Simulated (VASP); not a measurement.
# TiO2 (P4_2/mnm) in VASP: notebook, part 2 of 2

VASP 6.6.1. Earlier steps stand in the parts before.

## Step 3: Single point, PBE+U, collinear spin

INCAR

```
ALGO     = Normal         # electronic algorithm
EDIFF    = 1E-6           # SCF threshold, eV
ENCUT    = 600            # plane-wave cutoff, eV
GGA      = PE             # functional
GGA_COMPAT= F            
ISIF     = 2              # what is computed and relaxed
ISMEAR   = 0              # smearing method
ISPIN    = 2              # spin polarisation
LASPH    = T              # aspherical terms in the spheres
LCHARG   = T              # write CHGCAR
LDAU     = T              # DFT+U
LDAUJ    = 0 0          
LDAUL    = -1 2           # shell
LDAUPRINT= 1            
LDAUTYPE = 2            
LDAUU    = 0 2.8          # U, eV
LELF     = T              # ELF
LMAXMIX  = 4              # l up to which the mixer works
LORBIT   = 11             # projections on sites
LREAL    = F              # projectors in reciprocal space
LVHAR    = T            
LWAVE    = F              # write WAVECAR
MAGMOM   = 0 0 0 0 2 2    # initial moments
NBANDS   = 37             # bands
NELM     = 200            # most SCF steps
NUPDOWN  = 4.0            # fixed moment
PREC     = Accurate       # precision mode
SIGMA    = 0.02           # smearing width, eV
```

KPOINTS

```
k-points
0
Gamma
  5 5 8
```

POSCAR

```
TiO2
1.0
    4.5900000000      0.0000000000      0.0000000000
    0.0000000000      4.5900000000      0.0000000000
    0.0000000000      0.0000000000      2.9600000000
O Ti
4 2
Direct
    0.3270000000      0.3270000000      0.0000000000
    0.1730000000      0.8270000000      0.5000000000
    0.6730000000      0.6730000000      0.0000000000
    0.8270000000      0.1730000000      0.5000000000
    0.0000000000      0.0000000000      0.0000000000
    0.5000000000      0.5000000000      0.5000000000
```

Potentials or basis: VASP PAW PBE potentials, release 64 (O, Ti_sv).

Started as:

```bash
$ cat potpaw_PBE.64/O/POTCAR potpaw_PBE.64/Ti_sv/POTCAR > POTCAR
$ mpirun -np 1 vasp_std > vasp.out
```

OUTCAR:

```text
EDIFF = 1E-6
   ENCUT = 600
   GGA = PE
   ISIF = 2
   ISMEAR = 0
   ISPIN = 2
   LASPH = T
   LORBIT = 11
   LREAL = F
   NELM = 200
   NUPDOWN = 4.0
   PREC = Accurate

 ion  position               nearest neighbor table
   1  0.327  0.327  0.000-   6 1.86   6 1.86   5 2.12
   2  0.173  0.827  0.500-   5 1.86   5 1.86   6 2.12
   3  0.673  0.673  0.000-   6 1.86   6 1.86   5 2.12
   4  0.827  0.173  0.500-   5 1.86   5 1.86   6 2.12
   5  0.000  0.000  0.000-   2 1.86   4 1.86   2 1.86   4 1.86   3 2.12   1 2.12
   6  0.500  0.500  0.500-   1 1.86   3 1.86   1 1.86   3 1.86   2 2.12   4 2.12

  LATTYP: Found a simple tetragonal cell.
 ALAT       =     4.5900000000
 C/A-ratio  =     0.6448801743

  Lattice vectors:

 A1 = (   4.5900000000,   0.0000000000,   0.0000000000)
 A2 = (   0.0000000000,   4.5900000000,   0.0000000000)
 A3 = (   0.0000000000,   0.0000000000,   2.9600000000)

Analysis of symmetry for initial positions (statically):
=====================================================================
 Subroutine PRICEL returns:
 Original cell was already a primitive cell.

 Routine SETGRP: Setting up the symmetry group for a
 simple tetragonal supercell.

 Subroutine GETGRP returns: Found 16 space group operations
 (whereof  8 operations were pure point group operations)
 out of a pool of 16 trial point group operations.

The static configuration has the point symmetry D_2h.
 The point group associated with its full space group is D_4h.

Analysis of symmetry for dynamics (positions and initial velocities):
=====================================================================
 Subroutine PRICEL returns:
 Original cell was already a primitive cell.

 Routine SETGRP: Setting up the symmetry group for a
 simple tetragonal supercell.

 Subroutine GETGRP returns: Found 16 space group operations
 (whereof  8 operations were pure point group operations)
 out of a pool of 16 trial point group operations.

The dynamic configuration has the point symmetry D_2h.
[... 240 lines left out ...]
  energy without entropy =      -40.66245340  energy(sigma->0) =      -40.66274252

 E-fermi :   3.6886     XC(G=0): -11.2986

 val. band max:        9.1752418403   @ k =   0.0000   0.0000   0.0000
 cond. band min:       3.6890201478   @ k =   0.4000   0.4000   0.2500
 fundamental gap:     -5.4862216925
 Fermi energy:         9.2631900529

 spin component 1

 k-point     1 :       0.0000    0.0000    0.0000
  band No.  band energies     occupation
      1     -50.2960      1.00000
      2     -50.2764      1.00000
      3     -26.8406      1.00000
      4     -26.8027      1.00000
      5     -26.7109      1.00000
      6     -26.7108      1.00000
[... 1865 lines left out ...]
     35      16.4478      0.00000
     36      16.7815      0.00000

 [... further k-points ...]

 [bands above 36 left out]

------------------------ aborting loop because EDIFF is reached ----------------------------------------

  FORCE on cell =-STRESS in cart. coord.  units (eV):
  Direction    XX          YY          ZZ          XY          YZ          ZX
  --------------------------------------------------------------------------------------
  -------------------------------------------------------------------------------------
  Total       13.6981151     13.6981151     35.8094531     -0.0000000      0.0000000      0.0000000
  in kB      351.9283977    351.9283977    920.0071213     -0.0000000      0.0000000      0.0000000
  external PRESSURE =     541.2879722 kB  Pullay stress =       0.0000000 kB

 VOLUME and BASIS-vectors are now :
 -----------------------------------------------------------------------------
  energy-cutoff  :      600.00
  volume of cell :       62.36
      direct lattice vectors                 reciprocal lattice vectors
     4.590000000  0.000000000  0.000000000     0.217864924  0.000000000  0.000000000
     0.000000000  4.590000000  0.000000000     0.000000000  0.217864924  0.000000000
     0.000000000  0.000000000  2.960000000     0.000000000  0.000000000  0.337837838

 POSITION                                       TOTAL-FORCE (eV/Angst)
 -----------------------------------------------------------------------------------
      1.50093      1.50093      0.00000        -3.382414     -3.382414      0.000000
      0.79407      3.79593      1.48000         3.382414     -3.382414      0.000000
      3.08907      3.08907      0.00000         3.382414      3.382414      0.000000
      3.79593      0.79407      1.48000        -3.382414      3.382414      0.000000
      0.00000      0.00000      0.00000         0.000000      0.000000      0.000000
      2.29500      2.29500      1.48000         0.000000      0.000000      0.000000
 -----------------------------------------------------------------------------------
    total drift:                                0.000000      0.000000     -0.000000

  FREE ENERGIE OF THE ION-ELECTRON SYSTEM (eV)
  ---------------------------------------------------
  free  energy   TOTEN  =       -40.6630316435 eV

  energy  without entropy=      -40.6624533969  energy(sigma->0) =      -40.66274252

 total charge

# of ion       s       p       d       tot
------------------------------------------
    1        1.588   3.475   0.000   5.064
    2        1.588   3.475   0.000   5.064
    3        1.588   3.475   0.000   5.064
    4        1.588   3.475   0.000   5.064
    5        2.220   6.307   2.040  10.567
    6        2.220   6.307   2.040  10.567
--------------------------------------------------
tot         10.793  26.515   4.080  41.388

 magnetization (x)

# of ion       s       p       d       tot
------------------------------------------
    1        0.005   0.435   0.000   0.440
    2        0.005   0.435   0.000   0.440
    3        0.005   0.435   0.000   0.440
    4        0.005   0.435   0.000   0.440
    5        0.001   0.017   0.847   0.865
    6        0.001   0.017   0.847   0.865
--------------------------------------------------
tot          0.022   1.773   1.693   3.488
```

stdout:

```text
POSCAR found type information on POSCAR O Ti
 POSCAR found :  2 types and       6 ions
 scaLAPACK will be used
 LDA part: xc-table for (Slater+PW92), standard interpolation
 POSCAR, INCAR and KPOINTS ok, starting setup
 FFT: planning ... GRIDC
 FFT: planning ... GRID_SOFT
 FFT: planning ... GRID
 WAVECAR not read
 entering main loop
```

It took 5.5 min on 1 thread of Oxide Virtual Turin-like, shared host; peak memory 0.26 GiB.

What came out:

```
Free energy                                           : -40.6630 eV
Pressure                                              : 54.1 GPa
Largest force                                         : 4.783 eV/Å
Net moment                                            : 4.00 μB per cell
Site moments                                          : O +0.44; Ti +0.86 μB
Valence electrons inside the program's atomic spheres : O 5.06; Ti 10.57
```

Forces in eV/Å, atoms in the order of the input:
```
O   -3.382 -3.382  0.000
O    3.382 -3.382  0.000
O    3.382  3.382  0.000
O   -3.382  3.382  0.000
Ti   0.000  0.000  0.000
Ti   0.000  0.000  0.000
```

Stress tensor (GPa, compression positive):
```
35.19  0.00  0.00
 0.00 35.19  0.00
 0.00  0.00 92.00
```

Eigenvalues of the final occupation matrices:
| site | spin | trace | eigenvalues |
| --- | --- | --- | --- |
| site 5 d | 1 | 1.46 | 0.07 0.08 0.17 0.26 0.88 |
| site 5 d | 2 | 0.61 | 0.04 0.07 0.07 0.17 0.26 |
| site 6 d | 1 | 1.46 | 0.07 0.08 0.17 0.26 0.88 |
| site 6 d | 2 | 0.61 | 0.04 0.07 0.07 0.17 0.26 |

Caveat: the stress differs along the axes, from 35 to 92 GPa; the total moment is fixed, so each spin has its own Fermi level and the state may be an excited one; forces of over 1 eV/Å act on the atoms, so gaps and moduli don't describe the material at rest.

## Step 4: Single point, PBE+U, collinear spin

INCAR

```
PREC = Accurate
ENCUT = 600
EDIFF = 1E-6
ISMEAR = 0
SIGMA = 0.02
LREAL = False
LASPH = True
NELM = 200
ALGO = Normal
ISIF = 2
LWAVE = False
LCHARG = True
ISPIN = 2
MAGMOM = 0 0 0 0 1 1
LORBIT = 11
NUPDOWN = 2.0
LMAXMIX = 4
LDAU = True
LDAUTYPE = 2
LDAUL = -1 2
LDAUU = 0 2.8
LDAUJ = 0 0
LDAUPRINT = 1
GGA = PE
LELF = True
LVHAR = True
NBANDS = 37
GGA_COMPAT = False
```

KPOINTS

```
regular mesh
0
Gamma
  5 5 8
```

POSCAR is that of step 3.

Started as:

```bash
$ cat potpaw_PBE.64/O/POTCAR potpaw_PBE.64/Ti_sv/POTCAR > POTCAR
$ mpirun -np 1 vasp_std > vasp.out
```

Wall time 3 min (1 thread of Oxide Virtual Turin-like, shared host); peak memory 0.26 GiB.

It converged, with:

| Property | Result |
| --- | --- |
| Free energy | -45.2029 eV |
| Pressure | 37.0 GPa |
| Largest force | 4.449 eV/Å |
| Net moment | 2.00 μB per cell |
| Site moments | O +0.20; Ti +0.46 μB |
| Valence electrons inside the program's atomic spheres | O 5.09; Ti 10.42 |

Forces in eV/Å, atoms in the order of the input:
```
O   -3.146 -3.146  0.000
O    3.146 -3.146  0.000
O    3.146  3.146  0.000
O   -3.146  3.146  0.000
Ti   0.000  0.000  0.000
Ti   0.000  0.000  0.000
```

Stress tensor (GPa, compression positive):
```
25.94  0.00  0.00
 0.00 25.94  0.00
 0.00  0.00 59.21
```

Eigenvalues of the final occupation matrices:
```
    site  spin  trace               eigenvalues
site 5 d     1   1.17  0.08 0.11 0.20 0.29 0.49
site 5 d     2   0.72  0.06 0.08 0.09 0.20 0.29
site 6 d     1   1.17  0.08 0.11 0.20 0.29 0.49
site 6 d     2   0.72  0.06 0.08 0.09 0.20 0.29
```

Caveat: the stress differs along the axes, from 26 to 59 GPa; the total moment is fixed, so each spin has its own Fermi level and the state may be an excited one; forces of over 1 eV/Å act on the atoms, so gaps and moduli don't describe the material at rest.

## Step 5: Single point, PBE+U, collinear spin

INCAR

```
SYSTEM = TiO2
PREC = Accurate
ENCUT = 600
EDIFF = 1E-6
ISMEAR = 0
SIGMA = 0.02
LREAL = .False.
LASPH = .True.
NELM = 200
ALGO = Normal
ISIF = 2
LWAVE = .False.
LCHARG = .True.
ISPIN = 2
MAGMOM = 0 0 0 0 0.1 0.1
LORBIT = 11
LMAXMIX = 4
LDAU = .True.
LDAUTYPE = 2
LDAUL = -1 2
LDAUU = 0 2.8
LDAUJ = 0 0
LDAUPRINT = 1
GGA = PE
LELF = .True.
LVHAR = .True.
NBANDS = 37
GGA_COMPAT = .False.
```

KPOINTS

```
regular mesh
0
Gamma
  5 5 8
  0 0 0
```

POSCAR is that of step 4.

Started as:

```bash
$ cat potpaw_PBE.64/O/POTCAR potpaw_PBE.64/Ti_sv/POTCAR > POTCAR
$ mpirun -np 1 vasp_std > vasp.out
```

Run time: 3.5 min. Hardware: 1 thread of Oxide Virtual Turin-like, shared host; peak memory 0.26 GiB.

Results (log left out):

| Property | Result |
| --- | --- |
| Free energy | -48.6706 eV |
| Pressure | 26.1 GPa |
| Largest force | 4.284 eV/Å |
| Band gap on the k mesh | 2.77 eV (least direct gap 2.98 eV) |
| Net moment | 0.00 μB per cell |
| Valence electrons inside the program's atomic spheres | O 5.13; Ti 10.30 |

Forces in eV/Å, atoms in the order of the input:
```
O   -3.029 -3.029  0.000
O    3.029 -3.029  0.000
O    3.029  3.029  0.000
O   -3.029  3.029  0.000
Ti   0.000  0.000  0.000
Ti   0.000  0.000  0.000
```

Stress tensor (GPa, compression positive):
```
21.31  0.00  0.00
 0.00 21.31  0.00
 0.00  0.00 35.74
```

Levels at points of the mesh, in eV from the valence-band top:
Spin up:
| k point | band 22 | band 23 | band 24 | band 25 | band 26 | band 27 |
| --- | --- | --- | --- | --- | --- | --- |
| (0.00, 0.00, 0.00) | -0.16 | -0.03 | -0.03 | 2.96 | 3.32 | 3.32 |
| (0.00, 0.00, 0.50) | -1.85 | -1.39 | -1.39 | 3.42 | 3.42 | 3.61 |
Spin down:
| k point | band 20 | band 21 | band 22 | band 23 | band 24 | band 25 | band 26 | band 27 | band 28 | band 29 |
| --- | --- | --- | --- | --- | --- | --- | --- | --- | --- | --- |
| (0.00, 0.00, 0.00) | -1.72 | -0.59 | -0.16 | -0.03 | -0.03 | 2.96 | 3.32 | 3.32 | 3.67 | 3.79 |
| (0.00, 0.00, 0.50) | -1.97 | -1.85 | -1.85 | -1.39 | -1.39 | 3.42 | 3.42 | 3.61 | 3.61 | 4.86 |

Eigenvalues of the final occupation matrices:
| site | spin | trace | eigenvalues |
| --- | --- | --- | --- |
| site 5 d | 1 | 0.87 | 0.10 0.10 0.11 0.23 0.32 |
| site 5 d | 2 | 0.87 | 0.10 0.10 0.11 0.23 0.32 |
| site 6 d | 1 | 0.87 | 0.10 0.10 0.11 0.23 0.32 |
| site 6 d | 2 | 0.87 | 0.10 0.10 0.11 0.23 0.32 |

Caveat: the stress differs along the axes, from 21 to 36 GPa; forces of over 1 eV/Å act on the atoms, so gaps and moduli don't describe the material at rest.

## Step 6: Summary

```csv
spin,fixed moment (μB),pressure (GPa),moment (μB),largest force (eV/Å)
"collinear, zero start",0.0,26.1,0.00,4.28
collinear,4.0,54.1,4.00,4.78
collinear,2.0,37.0,2.00,4.45
collinear,-,26.1,0.00,4.28
```

Alike in all rows: task single point; level PBE+U; potentials or basis VASP PAW PBE potentials, release 64 (O, Ti_sv); Ti d U = 2.8 eV; cell as given; k mesh 5 × 5 × 8; cutoff (eV) 600; smearing gaussian 0.02 eV.

Caveats: forces of over 1 eV/Å act on the atoms, so gaps and moduli don't describe the material at rest; the stress differs along the axes, from 21 to 36 GPa (at least some runs); the total moment is fixed, so each spin has its own Fermi level and the state may be an excited one (at least some runs); the total moment is fixed, so each spin has its own Fermi level (at least some runs); the stress differs along the axes, from 35 to 92 GPa (at least some runs); the stress differs along the axes, from 26 to 59 GPa (at least some runs).

Total energies depend on the potentials used, so only differences within one code and one set of settings carry meaning.
